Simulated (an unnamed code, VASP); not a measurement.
## Ir in VASP and in the unnamed code

```
Ir
1.0
     0.00000    1.94815    1.94815
     1.94815    0.00000    1.94815
     1.94815    1.94815    0.00000
Ir
1
Direct
  0.00000 0.00000 0.00000
```

Alike in both runs: task single point; functional r2SCAN; k mesh 23 × 23 × 23; occupations fermi-dirac, width 0.1 eV; no spin polarisation.

|  | VASP | unnamed code |
| --- | --- | --- |
| version | VASP 6.6.1 | unnamed code |
| potentials or method | VASP PAW PBE potentials, release 64 (Ir_sv_GW) | plane waves (500 eV) with PAW, scalar-relativistic |
| plane-wave cutoff (eV) | 620 | 500 |
| valence electrons in the cell | 17 | 17 |

|  | VASP | unnamed code | unnamed code less VASP |
| --- | --- | --- | --- |
| pressure (GPa) | -14.5 | -13.6 | +0.88 |

VASP's potentials were made for PBE, not for r2SCAN. With one functional, cell and mesh, what is left measures potentials, basis and numerics.

Neither program's run includes spin-orbit coupling.
